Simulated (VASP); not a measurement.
# Sn (Immm) in VASP: further runs, part 2 of 2

VASP 6.6.1. The steps go on from the part before.

**3. Single point, PBEsol (strain -0.025 along x and y, +0.050 along z)**

INCAR

```
ALGO     = Fast           # electronic algorithm
EDIFF    = 1E-7           # SCF threshold, eV
ENCUT    = 520            # plane-wave cutoff, eV
GGA      = PS             # functional
ISIF     = 2              # what is computed and relaxed
ISMEAR   = 0              # smearing method
LASPH    = T              # aspherical terms in the spheres
LCHARG   = F              # write CHGCAR
LREAL    = F              # projectors in reciprocal space
LWAVE    = F              # write WAVECAR
NBANDS   = 13             # bands
NELM     = 60             # most SCF steps
PREC     = Accurate       # precision mode
SIGMA    = 0.15           # smearing width, eV
```

KPOINTS

```
k-points
0
Gamma
  20 20 20
```

POSCAR

```
Sn
1.0
   -1.6833755250      1.7311583250      2.4552591000
    1.6833755250     -1.7311583250      2.4552591000
    1.6833755250      1.7311583250     -2.4552591000
Sn
1
Direct
    0.0000000000      0.0000000000      0.0000000000
```

Potentials or basis: VASP PAW PBE potentials, release 64 (Sn_d).

Command:

```console
$ cat potpaw_PBE.64/Sn_d/POTCAR > POTCAR
$ mpirun -np 1 vasp_std > vasp.out
```

OUTCAR:

```text
EDIFF = 1E-7
   ENCUT = 520
   GGA = PS
   ISIF = 2
   ISMEAR = 0
   LASPH = T
   LREAL = F
   NELM = 60
   PREC = Accurate

 ion  position               nearest neighbor table
   1  0.000  0.000  0.000-

  LATTYP: Found a body centered orthorhombic cell.
 ALAT       =     3.3667510500
 B/A-ratio  =     1.0283851103
 C/A-ratio  =     1.4585332052

  Lattice vectors:

 A1 = (  -1.6833755250,   1.7311583250,   2.4552591000)
 A2 = (   1.6833755250,  -1.7311583250,   2.4552591000)
 A3 = (   1.6833755250,   1.7311583250,  -2.4552591000)

Analysis of symmetry for initial positions (statically):
=====================================================================
 Subroutine PRICEL returns:
 Original cell was already a primitive cell.

 Routine SETGRP: Setting up the symmetry group for a
 body centered orthorhombic supercell.

 Subroutine GETGRP returns: Found  8 space group operations
 (whereof  8 operations were pure point group operations)
 out of a pool of  8 trial point group operations.

The static configuration has the point symmetry D_2h.

Analysis of symmetry for dynamics (positions and initial velocities):
=====================================================================
 Subroutine PRICEL returns:
 Original cell was already a primitive cell.

 Routine SETGRP: Setting up the symmetry group for a
 body centered orthorhombic supercell.

 Subroutine GETGRP returns: Found  8 space group operations
 (whereof  8 operations were pure point group operations)
 out of a pool of  8 trial point group operations.

The dynamic configuration has the point symmetry D_2h.

 Subroutine INISYM returns: Found  8 space group operations
 (whereof  8 operations are pure point group operations),
 and found     1 'primitive' translations

----------------------------------------------------------------------------------------

                                     Primitive cell

  volume of cell :      28.6204

  direct lattice vectors                    reciprocal lattice vectors
    -1.683375525  1.731158325  2.455259100     0.000000000  0.288823958  0.203644495
     1.683375525 -1.731158325  2.455259100     0.297022258  0.000000000  0.203644495
     1.683375525  1.731158325 -2.455259100     0.297022258  0.288823958  0.000000000

  length of vectors
     3.443684009  3.443684009  3.443684009     0.353398301  0.360129563  0.414296393

  position of ions in fractional coordinates (direct lattice)
     0.000000000  0.000000000  0.000000000

  ion indices of the primitive-cell ions
   primitive index   ion index
                 1           1

----------------------------------------------------------------------------------------

 KPOINTS: k-points

Automatic generation of k-mesh.
 Grid dimensions read from file:
 generate k-points for:   20   20   20

 Generating k-lattice:

  Cartesian coordinates                     Fractional coordinates (reciprocal lattice)
     0.000000000  0.014441198  0.010182225     0.050000000 -0.000000000  0.000000000
     0.014851113  0.000000000  0.010182225     0.000000000  0.050000000  0.000000000
     0.014851113  0.014441198  0.000000000     0.000000000 -0.000000000  0.050000000

  Length of vectors
     0.017669915  0.018006478  0.020714820

  Shift w.r.t. Gamma in fractional coordinates (k-lattice)
     0.000000000  0.000000000  0.000000000

 Subroutine IBZKPT returns following result:
 ===========================================

 Found   1166 irreducible k-points:

 Following reciprocal coordinates:
            Coordinates               Weight
  0.000000  0.000000  0.000000      1.000000
  0.050000 -0.000000  0.000000      4.000000
  0.100000 -0.000000  0.000000      4.000000
  0.150000  0.000000  0.000000      4.000000
  0.200000 -0.000000  0.000000      4.000000
  0.250000  0.000000  0.000000      4.000000
[... 16 lines left out ...]
 -0.450000  0.050000 -0.000000      8.000000
 -0.400000  0.050000  0.000000      8.000000
 [... further k-points ...]
   k-points           NKPTS =   1166   k-points in BZ     NKDIM =   1166   number of bands    NBANDS=     13
   number of dos      NEDOS =    301   number of ions     NIONS =      1
   total plane-waves  NPLWV =  21952
   dimension x,y,z NGX =    28 NGY =   28 NGZ =   28
   dimension x,y,z NGXF=    56 NGYF=   56 NGZF=   56
   ions per type =               1
   NGX,Y,Z   is equivalent  to a cutoff of  13.52, 13.52, 13.52 a.u.
   NGXF,Y,Z  is equivalent  to a cutoff of  27.03, 27.03, 27.03 a.u.
 SYSTEM =  unknown system
   PREC   = accura    normal or accurate (medium, high low for compatibility)
   ISTART =      0    job   : 0-new  1-cont  2-samecut
   ICHARG =      2    charge: 1-file 2-atom 10-const
   ISPIN  =      1    spin polarized calculation?
   LNONCOLLINEAR =      F non collinear calculations
   LSORBIT =      F    spin-orbit coupling
   LASPH  =      T    aspherical Exc in radial PAW
   ENCUT  =  520.0 eV  38.22 Ry    6.18 a.u.   6.40  6.40  6.40*2*pi/ulx,y,z
   NELM   =     60;   NELMIN=  2; NELMDL= -5     # of ELM steps
   EDIFF  = 0.1E-06   stopping-criterion for ELM
   LREAL  =      F    real-space projection
   EDIFFG = 0.1E-05   stopping-criterion for IOM
   NSW    =      0    number of steps for IOM
   IBRION =     -1    ionic relax: 0-MD 1-quasi-New 2-CG
   NFREE  =      0    steps in history (QN), initial steepest desc. (CG)
   ISIF   =      2    stress and relaxation
   ISYM   =      2    0-nonsym 1-usesym 2-fastsym
   POTIM  = 0.5000    time-step for ionic-motion
   TEBEG  =    0.0;   TEEND  =   0.0 temperature during run
   PSTRESS=    0.0 pullay stress
   NELECT =      14.0000    total number of electrons
   NUPDOWN=      -1.0000    fix difference up-down
   EMIN   =  10.00;   EMAX   =-10.00  energy-range for DOS
   EFERMI =   0.00;   METHOD = LEGACY
   ISMEAR =     0;   SIGMA  =   0.15  broadening in eV -4-tet -1-fermi 0-gaus
   EFERMI_NEDOS =   21; number of points for ismear=-14 and -15
   IALGO  =     68    algorithm
   IMIX   =      4    mixing-type and parameters
     AMIX     =   0.40;   BMIX     =  1.00
     AMIX_MAG =   1.60;   BMIX_MAG =  1.00
  volume/ion in A,a.u.               =      28.62       193.14
  Fermi-wavevector in a.u.,A,eV,Ry     =   1.289909  2.437575 22.638267  1.663866
  Thomas-Fermi vector in A             =   2.421773
   LORBIT       =      0    0 simple, 1 ext, 2 COOP (PROOUT), +10 PAW based schemes
   GGA     = PS    functional components
   LHFCALC =     F    Hartree Fock is set to
   AEXX    =    0.0000 exact exchange contribution
   IVDW    =     0    specifies the selected vdW correction
   LEPSILON=     F    determine dielectric tensor
   LRPA    =     F    only Hartree local field effects (RPA)
 non-spin polarized calculation
 RMM-DIIS sequential band-by-band and
 Gauss-broadening in eV      SIGMA  =   0.15
  energy-cutoff  :      520.00
  volume of cell :       28.62
 maximum number of plane-waves:       792
 NGX is ok and might be reduce to    28

 number of electron      14.0000000 magnetization

 Free energy of the ion-electron system (eV)
  ---------------------------------------------------
  ext. energy  EPLUGINS =         0.00000000
  ---------------------------------------------------
  free energy    TOTEN  =        -4.21094448 eV

  energy without entropy =       -4.20462815  energy(sigma->0) =       -4.20778631

 E-fermi :   7.3868     XC(G=0): -10.2615

 val. band max:        7.3810683093   @ k =   0.3500  -0.2500   0.0500
 cond. band min:       7.3899929008   @ k =   0.3000   0.2500   0.0000
 fundamental gap:      0.0089245915
 Fermi energy:         7.3868149583

 k-point     1 :       0.0000    0.0000    0.0000
  band No.  band energies     occupation
      1     -14.0652      2.00000
      2     -14.0601      2.00000
      3     -14.0458      2.00000
      4     -13.9950      2.00000
      5     -13.9849      2.00000
      6      -3.4139      2.00000
      7      14.3232      0.00000
      8      14.6141      0.00000
      9      14.9430      0.00000
     10      17.9716      0.00000
     11      18.5867      0.00000
     12      18.7753      0.00000
     13      19.2901      0.00000
[... 353 lines left out ...]
 k-point    24 :      -0.4000    0.0500    0.0000
  band No.  band energies     occupation
      1     -14.0579      2.00000
      2     -14.0532      2.00000
      3     -14.0354      2.00000
      4     -13.9442      2.00000
      5     -13.9341      2.00000
      6      -0.6124      2.00000
      7       4.7006      2.00000
      8      12.5565      0.00000
      9      13.1233      0.00000
     10      16.6293      0.00000
     11      17.9927      0.00000
     12      18.5062      0.00000
     13      19.3128      0.00000

 [... further k-points ...]

------------------------ aborting loop because EDIFF is reached ----------------------------------------

  FORCE on cell =-STRESS in cart. coord.  units (eV):
  Direction    XX          YY          ZZ          XY          YZ          ZX
  --------------------------------------------------------------------------------------
  -------------------------------------------------------------------------------------
  Total       -0.5802871     -0.6828000     -0.6268617      0.0000000      0.0000000      0.0000000
  in kB      -32.4846668    -38.2233710    -35.0919244      0.0000000      0.0000000      0.0000000
  external PRESSURE =     -35.2666541 kB  Pullay stress =       0.0000000 kB

 VOLUME and BASIS-vectors are now :
 -----------------------------------------------------------------------------
  energy-cutoff  :      520.00
  volume of cell :       28.62
      direct lattice vectors                 reciprocal lattice vectors
    -1.683375525  1.731158325  2.455259100     0.000000000  0.288823958  0.203644495
     1.683375525 -1.731158325  2.455259100     0.297022258  0.000000000  0.203644495
     1.683375525  1.731158325 -2.455259100     0.297022258  0.288823958  0.000000000

 POSITION                                       TOTAL-FORCE (eV/Angst)
 -----------------------------------------------------------------------------------
      0.00000      0.00000      0.00000         0.000000     -0.000000      0.000000
 -----------------------------------------------------------------------------------
    total drift:                               -0.000000     -0.000000     -0.000000

  FREE ENERGIE OF THE ION-ELECTRON SYSTEM (eV)
  ---------------------------------------------------
  free  energy   TOTEN  =        -4.2109444756 eV

  energy  without entropy=       -4.2046281465  energy(sigma->0) =       -4.20778631
```

Wall time 3.7 min (1 thread of Intel Xeon 6975P-C (Granite Rapids), shared host); peak memory 0.49 GiB.

What came out:

| Quantity | Value |
| --- | --- |
| Free energy | -4.2109 eV |
| Pressure | -3.5 GPa |
| Band gap on the k mesh | zero (bands 7 and 8 overlap by 8.88 eV) |

Levels at points of the mesh, in eV from the Fermi level:
```tsv
k point	band 3	band 4	band 5	band 6	band 7	band 8	band 9	band 10	band 11	band 12
(0.00, 0.00, 0.00)	-21.43	-21.38	-21.37	-10.80	6.94	7.23	7.56	10.58	11.20	11.39
(0.50, 0.00, 0.00)	-21.43	-21.32	-21.31	-6.88	-4.42	5.38	5.84	9.71	10.03	10.46
(0.00, 0.50, 0.00)	-21.43	-21.32	-21.30	-6.61	-4.36	5.24	5.38	9.57	9.81	10.24
(0.50, 0.50, 0.00)	-21.32	-21.30	-21.29	-4.90	-3.39	1.85	1.97	5.14	5.64	19.54
(0.50, 0.50, 0.50)	-21.32	-21.30	-21.29	-5.15	-3.53	1.78	2.46	5.21	5.99	19.90
```

Caveat: the cell differs from its parent crystal (strain -0.025 along x and y, +0.050 along z); the cell stands under tension; the PAW data sets were made with another functional, which shifts forces and pressure a little; spin-orbit coupling is left out, which moves the levels of the heavy elements.
